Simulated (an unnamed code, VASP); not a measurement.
## MgO: VASP beside the unnamed code

```xyz
2
Lattice="-0.0186 2.1046 2.1046 2.1046 -0.0186 2.1046 2.1046 2.1046 -0.0186" Properties=species:S:1:pos:R:3 pbc="T T T"
Mg    0.0000    0.0000    0.0000
O     2.0953    2.0953    2.0953
```

Change from the starting cell: epitaxial_111 strain +1.0%.

Alike in both runs: task single point; functional r2SCAN; k mesh 10 × 10 × 10; no spin polarisation.

```csv
,VASP,unnamed code
version,VASP 6.6.1,unnamed code
potentials or method,"VASP PAW PBE potentials, release 64 (Mg_sv, O)","plane waves, PAW"
plane-wave cutoff (eV),920,500
occupations,"gaussian, width 0.01 eV",fixed
valence electrons in the cell,16,16
```

```csv
,VASP,unnamed code,unnamed code less VASP
gap on the k mesh at the Fermi level (eV),5.47,5.45,-0.017
pressure (GPa),-2.2,-2.7,-0.49
"traceless stress, the component that is largest in VASP (GPa)",1.30,1.33,+0.033
```

VASP's potentials were made for PBE, not for r2SCAN.

Time and hardware:

- unnamed code: 1.6 s of wall time on 2 threads of an AMD EPYC 7R13 (Zen 3), started by `dft run input.yaml --threads 2 --pin off --max-ram 20275MiB --backend cpu --events-out ev --progress --plain --runs-dir out`.

Each time is that of a single run on a shared host, so it is rough. A time includes anything else that the run computed. The unnamed code was a development build. These times show the scale of the cost.
